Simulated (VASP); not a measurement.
# Ga2Te2O (P-3m1) in VASP: relaxation of cell and atoms with PBE

Aim: the relaxation of cell and atoms of Ga2Te2O with PBE.

All numbers are computed with VASP 6.6.1; they aren't measurements. Logs are shortened: lines on timing, memory, paths and dates and some standing lists are left out, and cuts for length are marked.

## 1. The cell of the first run

Symmetry: P-3m1, No. 164, trigonal system. The conventional cell has a = 4.145 Å, b = 4.145 Å, c = 7.270 Å, α = 90.00°, β = 90.00°, γ = 120.00°. Ga (site symmetry 3m) has 4 Te at 2.72 to 3.06 Å and 3 Ga at 2.98 Å and 3 O at 3.64 Å within 3.7 Å. Within 3.6 Å of Te (site symmetry 3m) lie 4 Ga at 2.72 to 3.06 Å and 3 O at 2.80 Å. O (site symmetry -3m) has 6 Te at 2.80 Å and 6 Ga at 3.64 Å within 3.7 Å.

The cell was generated, and may not be a known phase.

## 2. Relaxation of cell and atoms, PBE

The input, INCAR:

```
SYSTEM = Ga2Te2O
PREC = Accurate
ENCUT = 600
EDIFF = 1E-7
ISMEAR = 0
SIGMA = 0.1
LREAL = .FALSE.
LASPH = .TRUE.
NELM = 120
ALGO = Normal
ISIF = 3
LWAVE = .FALSE.
LCHARG = .FALSE.
GGA = PE
IBRION = 2
NSW = 100
EDIFFG = -0.01
GGA_COMPAT = .FALSE.
NELMIN = 4
```

The input, KPOINTS:

```
regular mesh
0
G
  12 12 6
  0 0 0
```

The input, POSCAR:

```
Ga2Te2O
1.0
    4.1454022641      0.0000000000      0.0000000000
   -2.0727011321      3.5900236696      0.0000000000
    0.0000000000      0.0000000000      7.2698931834
Ga Te O
2 2 1
Direct
    0.6666666667      0.3333333333      0.3779992681
    0.3333333333      0.6666666667      0.6220007319
    0.6666666667      0.3333333333      0.7991939933
    0.3333333333      0.6666666667      0.2008060067
    0.0000000000      0.0000000000      0.0000000000
```

Potentials or basis: VASP PAW PBE potentials, release 64 (Ga_d, Te, O).

Command:

```sh
$ cat potpaw_PBE.64/Ga_d/POTCAR potpaw_PBE.64/Te/POTCAR potpaw_PBE.64/O/POTCAR > POTCAR
$ mpirun -np 1 vasp_std > vasp.out
```

OUTCAR:

```text
SYSTEM = Ga2Te2O
   PREC = Accurate
   ENCUT = 600
   EDIFF = 1E-7
   ISMEAR = 0
   LREAL = .FALSE.
   LASPH = .TRUE.
   NELM = 120
   ISIF = 3
   GGA = PE
   IBRION = 2
   NSW = 100
   EDIFFG = -0.01
   NELMIN = 4

 ion  position               nearest neighbor table
   1  0.667  0.333  0.378-   4 2.72   4 2.72   4 2.72   3 3.06
   2  0.333  0.667  0.622-   3 2.72   3 2.72   3 2.72   4 3.06
   3  0.667  0.333  0.799-   2 2.72   2 2.72   2 2.72   5 2.80   5 2.80   5 2.80   1 3.06
   4  0.333  0.667  0.201-   1 2.72   1 2.72   1 2.72   5 2.80   5 2.80   5 2.80   2 3.06
   5  0.000  0.000  0.000-   3 2.80   4 2.80   3 2.80   4 2.80   3 2.80   4 2.80

  LATTYP: Found a hexagonal cell.
 ALAT       =     4.1454022641
 C/A-ratio  =     1.7537244205

  Lattice vectors:

 A1 = (   4.1454022641,   0.0000000000,   0.0000000000)
 A2 = (  -2.0727011321,   3.5900236696,   0.0000000000)
 A3 = (   0.0000000000,   0.0000000000,   7.2698931834)

Analysis of symmetry for initial positions (statically):
=====================================================================
 Subroutine PRICEL returns:
 Original cell was already a primitive cell.

 Routine SETGRP: Setting up the symmetry group for a
 hexagonal supercell.

 Subroutine GETGRP returns: Found 12 space group operations
 (whereof 12 operations were pure point group operations)
 out of a pool of 24 trial point group operations.

The static configuration has the point symmetry D_3d.

Analysis of symmetry for dynamics (positions and initial velocities):
=====================================================================
 Subroutine PRICEL returns:
 Original cell was already a primitive cell.

 Routine SETGRP: Setting up the symmetry group for a
 hexagonal supercell.

 Subroutine GETGRP returns: Found 12 space group operations
 (whereof 12 operations were pure point group operations)
 out of a pool of 24 trial point group operations.

The dynamic configuration has the point symmetry D_3d.

 Subroutine INISYM returns: Found 12 space group operations
 (whereof 12 operations are pure point group operations),
 and found     1 'primitive' translations

----------------------------------------------------------------------------------------

                                     Primitive cell

  volume of cell :     108.1912

  direct lattice vectors                    reciprocal lattice vectors
     4.145402264  0.000000000  0.000000000     0.241231113  0.139274848  0.000000000
    -2.072701132  3.590023670  0.000000000     0.000000000  0.278549695  0.000000000
     0.000000000  0.000000000  7.269893183     0.000000000  0.000000000  0.137553603

  length of vectors
     4.145402264  4.145402264  7.269893183     0.278549695  0.278549695  0.137553603

  position of ions in fractional coordinates (direct lattice)
     0.666666667  0.333333333  0.377999268
     0.333333333  0.666666667  0.622000732
     0.666666667  0.333333333  0.799193993
     0.333333333  0.666666667  0.200806007
     0.000000000  0.000000000  0.000000000

  ion indices of the primitive-cell ions
   primitive index   ion index
                 1           1
                 2           2
                 3           3
                 4           4
                 5           5

----------------------------------------------------------------------------------------

 KPOINTS: regular mesh

Automatic generation of k-mesh.
 Grid dimensions read from file:
 generate k-points for:   12   12    6

 Generating k-lattice:

  Cartesian coordinates                     Fractional coordinates (reciprocal lattice)
     0.020102593  0.011606237  0.000000000     0.083333333 -0.000000000  0.000000000
     0.000000000  0.023212475  0.000000000     0.000000000  0.083333333  0.000000000
     0.000000000  0.000000000  0.022925600     0.000000000  0.000000000  0.166666667

  Length of vectors
     0.023212475  0.023212475  0.022925600

  Shift w.r.t. Gamma in fractional coordinates (k-lattice)
     0.000000000  0.000000000  0.000000000

 Subroutine IBZKPT returns following result:
 ===========================================

 Found    100 irreducible k-points:

 Following reciprocal coordinates:
            Coordinates               Weight
  0.000000  0.000000  0.000000      1.000000
  0.083333  0.000000  0.000000      6.000000
  0.166667  0.000000  0.000000      6.000000
  0.250000  0.000000  0.000000      6.000000
  0.333333  0.000000  0.000000      6.000000
  0.416667  0.000000  0.000000      6.000000
[... 16 lines left out ...]
  0.166667  0.000000  0.166667      6.000000
  0.000000  0.166667  0.166667      6.000000
 [... further k-points ...]
   k-points           NKPTS =    100   k-points in BZ     NKDIM =    100   number of bands    NBANDS=     26
   number of dos      NEDOS =    301   number of ions     NIONS =      5
   total plane-waves  NPLWV =  77760
   dimension x,y,z NGX =    36 NGY =   36 NGZ =   60
   dimension x,y,z NGXF=    72 NGYF=   72 NGZF=  120
   ions per type =               2   2   1
   NGX,Y,Z   is equivalent  to a cutoff of  14.44, 14.44, 13.72 a.u.
   NGXF,Y,Z  is equivalent  to a cutoff of  28.87, 28.87, 27.44 a.u.
 SYSTEM =  Ga2Te2O
   PREC   = accura    normal or accurate (medium, high low for compatibility)
   ISTART =      0    job   : 0-new  1-cont  2-samecut
   ICHARG =      2    charge: 1-file 2-atom 10-const
   ISPIN  =      1    spin polarized calculation?
   LNONCOLLINEAR =      F non collinear calculations
   LSORBIT =      F    spin-orbit coupling
   LASPH  =      T    aspherical Exc in radial PAW
   ENCUT  =  600.0 eV  44.10 Ry    6.64 a.u.   8.28  8.28 14.52*2*pi/ulx,y,z
   NELM   =    120;   NELMIN=  4; NELMDL= -5     # of ELM steps
   EDIFF  = 0.1E-06   stopping-criterion for ELM
   LREAL  =      F    real-space projection
   EDIFFG = -.1E-01   stopping-criterion for IOM
   NSW    =    100    number of steps for IOM
   IBRION =      2    ionic relax: 0-MD 1-quasi-New 2-CG
   NFREE  =      1    steps in history (QN), initial steepest desc. (CG)
   ISIF   =      3    stress and relaxation
   ISYM   =      2    0-nonsym 1-usesym 2-fastsym
   POTIM  = 0.5000    time-step for ionic-motion
   TEBEG  =    0.0;   TEEND  =   0.0 temperature during run
   PSTRESS=    0.0 pullay stress
   NELECT =      44.0000    total number of electrons
   NUPDOWN=      -1.0000    fix difference up-down
   EMIN   =  10.00;   EMAX   =-10.00  energy-range for DOS
   EFERMI =   0.00;   METHOD = LEGACY
   ISMEAR =     0;   SIGMA  =   0.10  broadening in eV -4-tet -1-fermi 0-gaus
   EFERMI_NEDOS =   21; number of points for ismear=-14 and -15
   IALGO  =     38    algorithm
   IMIX   =      4    mixing-type and parameters
     AMIX     =   0.40;   BMIX     =  1.00
     AMIX_MAG =   1.60;   BMIX_MAG =  1.00
  volume/ion in A,a.u.               =      21.64       146.02
  Fermi-wavevector in a.u.,A,eV,Ry     =   1.212909  2.292067 20.016202  1.471149
  Thomas-Fermi vector in A             =   2.348378
   LORBIT       =      0    0 simple, 1 ext, 2 COOP (PROOUT), +10 PAW based schemes
   GGA     = PE    functional components
   LHFCALC =     F    Hartree Fock is set to
   AEXX    =    0.0000 exact exchange contribution
   IVDW    =     0    specifies the selected vdW correction
   LEPSILON=     F    determine dielectric tensor
   LRPA    =     F    only Hartree local field effects (RPA)
 conjugate gradient relaxation of ions
 non-spin polarized calculation
 Gauss-broadening in eV      SIGMA  =   0.10
  energy-cutoff  :      600.00
  volume of cell :      108.19
 maximum number of plane-waves:      3636
 NGX is ok and might be reduce to    36
   NGX = 17   NGY = 17   NGZ = 29

--------------------------------------- Ionic step        1  -------------------------------------------

 number of electron      43.9999993 magnetization

 Free energy of the ion-electron system (eV)
  ---------------------------------------------------
  ext. energy  EPLUGINS =         0.00000000
  ---------------------------------------------------
  free energy    TOTEN  =       -16.93641758 eV

  energy without entropy =      -16.93457428  energy(sigma->0) =      -16.93549593

------------------------ aborting loop because EDIFF is reached ----------------------------------------

  FORCE on cell =-STRESS in cart. coord.  units (eV):
  Direction    XX          YY          ZZ          XY          YZ          ZX
  --------------------------------------------------------------------------------------
  -------------------------------------------------------------------------------------
  Total       -0.2760864     -0.2760864      0.1701001      0.0000000     -0.0000000      0.0000000
  in kB       -4.0884964     -4.0884964      2.5189711      0.0000000     -0.0000000      0.0000000
  external PRESSURE =      -1.8860073 kB  Pullay stress =       0.0000000 kB
[... 258 lines left out ...]
  energy  without entropy=      -16.9387017913  energy(sigma->0) =      -16.93975365

--------------------------------------- Ionic step        8  -------------------------------------------

 number of electron      43.9999997 magnetization

 Free energy of the ion-electron system (eV)
  ---------------------------------------------------
  ext. energy  EPLUGINS =         0.00000000
  ---------------------------------------------------
  free energy    TOTEN  =       -16.94112126 eV

  energy without entropy =      -16.93900742  energy(sigma->0) =      -16.94006434

 E-fermi :   6.0060     XC(G=0): -10.1412

 val. band max:        5.9743263501   @ k =   0.0000   0.0000   0.0000
 cond. band min:       6.0289762170   @ k =   0.0000   0.0000   0.0000
 fundamental gap:      0.0546498669
 Fermi energy:         6.0059992809

 k-point     1 :       0.0000    0.0000    0.0000
  band No.  band energies     occupation
      1     -10.4838      2.00000
      2      -9.1253      2.00000
      3      -9.1158      2.00000
      4      -9.1158      2.00000
      5      -9.0930      2.00000
      6      -9.0930      2.00000
[... 685 lines left out ...]
     25       8.5720      0.00000
     26       9.0304      0.00000

 [... further k-points ...]

------------------------ aborting loop because EDIFF is reached ----------------------------------------

  FORCE on cell =-STRESS in cart. coord.  units (eV):
  Direction    XX          YY          ZZ          XY          YZ          ZX
  --------------------------------------------------------------------------------------
  -------------------------------------------------------------------------------------
  Total       -0.0213763     -0.0213763      0.0303069      0.0000000      0.0000000     -0.0000000
  in kB       -0.3192350     -0.3192350      0.4526063      0.0000000      0.0000000     -0.0000000
  external PRESSURE =      -0.0619546 kB  Pullay stress =       0.0000000 kB
[... 20 lines left out ...]
  FREE ENERGIE OF THE ION-ELECTRON SYSTEM (eV)
  ---------------------------------------------------
  free  energy   TOTEN  =       -16.9411212624 eV

  energy  without entropy=      -16.9390074241  energy(sigma->0) =      -16.94006434

 reached required accuracy - stopping structural energy minimisation
```

It took 53 min on 1 thread of Intel Xeon 8259CL, shared host; peak memory 0.52 GiB.

Results:

- Free energy: -16.9411 eV
- Relaxed volume: 21.46 Å³/atom
- Relaxed cell: a = 4.114 Å, b = 4.114 Å, c = 7.319 Å, α = 90.00°, β = 90.00°, γ = 120.00°
- Space group after relaxing (to 0.1 Å): P-3m1 (No. 164)
- Energy gained by relaxing: 0.9 meV/atom
- Ionic steps: 8
- Pressure after relaxing: 0.0 GPa
- Largest force after relaxing: 0.003 eV/Å
- Band gap on the k mesh: zero (bands 22 and 23 overlap by 0.46 eV)

Forces in eV/Å, atoms in the order of the input:
```
Ga   0.000  0.000  0.003
Ga   0.000  0.000 -0.003
Te   0.000  0.000 -0.002
Te   0.000  0.000  0.002
O    0.000  0.000  0.000
```

Stress tensor (GPa, compression positive):
```
-0.03  0.00  0.00
 0.00 -0.03  0.00
 0.00  0.00  0.05
```

The path:
| step | energy change (eV) | largest force (eV/Å) | pressure (GPa) | volume (Å³) |
| --- | --- | --- | --- | --- |
| 1 | 0.0000 | 0.1299 | -0.19 | 108.19 |
| 2 | -0.0027 | 0.0760 | -0.06 | 107.79 |
| 3 | -0.0040 | 0.0436 | 0.10 | 107.30 |
| 4 | -0.0040 | 0.0448 | 0.13 | 107.26 |
| 5 | -0.0042 | 0.0269 | -0.09 | 107.54 |
| 6 | -0.0042 | 0.0293 | -0.05 | 107.51 |
| 7 | -0.0044 | 0.0230 | -0.04 | 107.45 |
| 8 | -0.0047 | 0.0030 | -0.01 | 107.28 |

Final structure:
```xyz
5
Lattice="4.1142 0.0000 0.0000 -2.0571 3.5630 0.0000 0.0000 0.0000 7.3188" Properties=species:S:1:pos:R:3 pbc="T T T"
Ga    2.0571    1.1877    2.7802
Ga    0.0000    2.3753    4.5386
Te    2.0571    1.1877    5.8617
Te    0.0000    2.3753    1.4571
O     0.0000    0.0000    0.0000
```

Caveat: semilocal functionals underestimate gaps, and a narrow one can read as zero; spin-orbit coupling is left out, which moves the levels of the heavy elements.

The gap in the log of VASP goes by the Fermi energy; the results here count the filled bands.